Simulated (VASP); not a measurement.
Input of a VASP 6.6.1 run:

Contents of INCAR:

```
  PREC = Accurate
  ENCUT = 520
  EDIFF = 1E-6
  ISMEAR = 0
  SIGMA = 0.05
  LREAL = False
  LASPH = True
  NELM = 100
  ALGO = Normal
  ISIF = 2
  LWAVE = False
  LCHARG = False
  GGA = PE
  ISYM = 0
  NBANDS = 16
```

The input KPOINTS:

```
Automatic mesh
0
Gamma
  12 12 10
```

File POSCAR:

```
BAs
1.0
    0.0000000000     -2.4044111616     -2.4044111616
   -2.4044111616      0.0000000000     -2.4044111616
    2.4044111616      2.4044111616     -4.8088223233
B As
2 2
Direct
    0.0000000000      0.0000000000      0.0000000000
    0.5000000000      0.5000000000      0.5000000000
    0.3750000000      0.3750000000      0.8750000000
    0.8750000000      0.8750000000      0.3750000000
```

Potentials or basis: VASP PAW PBE potentials, release 64 (B, As).

Launch:

```sh
$ cat potpaw_PBE.64/B/POTCAR potpaw_PBE.64/As/POTCAR > POTCAR
$ mpirun -np 1 vasp_std > vasp.out
```

Question: Predict the band gap on the k mesh.

Answer: 1.20 eV.

Question: What does it give for the pressure?

Answer: 0.6 GPa.

A k mesh can miss the band edges.

The PBE single point behind this (4 atoms in its input) took 4.2 min of wall time on one MPI rank of Intel Xeon 6975P-C (Granite Rapids). The host was shared with other jobs.
